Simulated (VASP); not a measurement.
Here is a VASP 6.6.1 calculation.

Contents of INCAR:

```
SYSTEM = SiH24C40
  ALGO = Normal
  EDIFF = 1E-6
  ENCUT = 520
  GGA = CA
  GGA_COMPAT = .False.
  ISIF = 2
  ISMEAR = -1
  LASPH = .True.
  LCHARG = .False.
  LREAL = Auto
  LWAVE = .False.
  NBANDS = 132
  NELM = 120
  NELMDL = -8
  PREC = Accurate
  SIGMA = 0.02
```

KPOINTS

```
k-points
0
Gamma
  2 1 1
  0 0 0
```

POSCAR

```
SiH24C40
1.0
    5.0487420000      0.0000000000      0.0000000000
    0.0000000000     10.0974850000      0.0000000000
    0.0000000000      0.0000000000     18.1955610000
H C Si
24 40 1
Direct
    0.4277868000      0.0000000000      0.0549585000
    0.0722132000      0.0000000000      0.0549585000
    0.9277868000      0.0000000000      0.0549585000
    0.5722132000      0.0000000000      0.0549585000
    0.4277868000      0.2500000000      0.0549585000
    0.0722132000      0.2500000000      0.0549585000
    0.9277868000      0.2500000000      0.0549585000
    0.5722132000      0.2500000000      0.0549585000
    0.4277868000      0.5000000000      0.0549585000
    0.0722132000      0.5000000000      0.0549585000
    0.9277868000      0.5000000000      0.0549585000
    0.5722132000      0.5000000000      0.0549585000
    0.4277868000      0.7500000000      0.0549585000
    0.0722132000      0.7500000000      0.0549585000
    0.9277868000      0.7500000000      0.0549585000
    0.5722132000      0.7500000000      0.0549585000
    0.2523348236      0.2519025532      0.3353195533
    0.7471359987      0.2518590276      0.3353112943
    0.2504839538      0.5013822671      0.3358357281
    0.7494748800      0.5013346267      0.3358351755
    0.2471786185      0.7453365741      0.3363094963
    0.7529579277      0.7452243992      0.3363028681
    0.4987398676      1.0975808760      0.4232423988
    0.4986978786      0.8656620268      0.3914727909
    0.2500000000      0.0000000000      0.0898406000
    0.7500000000      0.0000000000      0.0898406000
    0.2500000000      0.2500000000      0.0898406000
    0.7500000000      0.2500000000      0.0898406000
    0.2500000000      0.5000000000      0.0898406000
    0.7500000000      0.5000000000      0.0898406000
    0.2500000000      0.7500000000      0.0898406000
    0.7500000000      0.7500000000      0.0898406000
    0.2500000000      0.1250000000      0.1388910000
    0.7500000000      0.1250000000      0.1388910000
    0.2500000000      0.3750000000      0.1388910000
    0.7500000000      0.3750000000      0.1388910000
    0.2500000000      0.6250000000      0.1388910000
    0.7500000000      0.6250000000      0.1388910000
    0.2500000000      0.8750000000      0.1388910000
    0.7500000000      0.8750000000      0.1388910000
   -0.0000125802      0.1234275485      0.1850087355
    0.4999060809      0.1266877489      0.1820652072
    0.0000093601      0.3746077533      0.1908193924
    0.4999840627      0.3756071019      0.1905891124
    0.0000044520      0.6244844862      0.1832945124
    0.5000011622      0.6252738844      0.1834124459
    0.0000022125      0.8742024164      0.1923254961
    0.4999822381      0.8755378971      0.1902447999
   -0.0002218287      0.0066276992      0.2410899098
    0.4998239933      0.0112182529      0.2323691348
   -0.0001097926      0.2408797688      0.2363951460
    0.4998660949      0.2427860346      0.2354464047
    0.0000007224      0.5078572799      0.2360931426
    0.4999870245      0.5085231815      0.2360280220
    0.0000049226      0.7401521921      0.2363303426
    0.5000098885      0.7414905621      0.2366741080
    0.2586358203      0.0453214980      0.2823162428
    0.7408556199      0.0453131744      0.2823221211
    0.2516912215      0.2072200749      0.2798452415
    0.7479651735      0.2072092875      0.2798332790
    0.2500504587      0.5439951447      0.2799346854
    0.7499303890      0.5439597054      0.2799307966
    0.2493338643      0.7040449720      0.2802780046
    0.7506928853      0.7040010693      0.2802605130
    0.4997173443      1.0023973085      0.3596385668
```

Potentials or basis: VASP PAW LDA potentials, release 64 (H, C, Si).

The run is started by

```bash
$ cat potpaw_LDA.64/H/POTCAR potpaw_LDA.64/C/POTCAR potpaw_LDA.64/Si/POTCAR > POTCAR
$ mpirun -np 1 vasp_std > vasp.out
```

Question: What does it give for the band gap on the k mesh?

Answer: 2.13 eV.

Question: What does it give for the largest force?

Answer: 9.048 eV/Å.

Forces on the atoms (eV/Å):
```
H   -9.040 -0.052  0.079
H    9.045 -0.038  0.083
H   -9.045 -0.038  0.083
H    9.040 -0.052  0.079
H   -9.045  0.005  0.104
H    9.043  0.077  0.058
H   -9.043  0.077  0.058
H    9.045  0.005  0.104
H   -9.048 -0.054  0.082
H    9.044 -0.036  0.081
H   -9.044 -0.036  0.082
H    9.048 -0.054  0.082
H   -9.042  0.059  0.090
H    9.043  0.042  0.074
H   -9.043  0.042  0.074
H    9.042  0.058  0.090
H    0.002  0.019  0.042
H    0.004  0.022  0.043
H    0.001 -0.020  0.047
H    0.000 -0.018  0.044
H   -0.001  0.018  0.047
H   -0.002  0.023  0.050
H    0.009  0.018  0.009
H    0.010 -0.007  0.008
C   -0.079 -0.141  1.393
C    0.078 -0.140  1.393
C   -0.231  0.151  1.355
C    0.229  0.150  1.355
C   -0.004 -0.138  1.330
C    0.003 -0.138  1.331
C   -0.083  0.136  1.387
C    0.081  0.136  1.387
C   -0.376 -0.054 -3.346
C    0.359 -0.052 -3.342
C   -0.019  0.016  0.045
C    0.018  0.017  0.046
C    0.013 -0.005 -3.412
C   -0.012 -0.004 -3.411
C   -0.109  0.040  0.293
C    0.107  0.040  0.292
C   -0.016 -0.010 -0.021
C    0.014  0.008 -0.032
C   -0.006 -0.006  0.010
C   -0.003 -0.003  0.009
C    0.001  0.005 -0.012
C   -0.001  0.001 -0.023
C   -0.010  0.010  0.010
C   -0.001 -0.006  0.023
C    0.015 -0.028  0.012
C   -0.001 -0.036  0.003
C    0.000  0.041  0.008
C    0.002  0.045  0.002
C    0.000 -0.040  0.014
C    0.000 -0.046  0.013
C    0.002  0.038  0.008
C   -0.001  0.045  0.001
C   -0.017 -0.028  0.055
C    0.039 -0.028  0.055
C   -0.003 -0.004  0.027
C    0.007  0.000  0.029
C    0.000 -0.011  0.029
C    0.002 -0.009  0.028
C    0.003  0.000  0.014
C   -0.004  0.007  0.024
Si  -0.019 -0.019  0.019
```

Caveat: the k points lie up to 0.62 Å⁻¹ apart; there is no dipole correction, which matters where the two faces differ.

Timing: the LDA single point behind this (65 atoms in its input) needed 15 min on one MPI rank of virtual AMD Turin. The host was shared, so the time is rough.
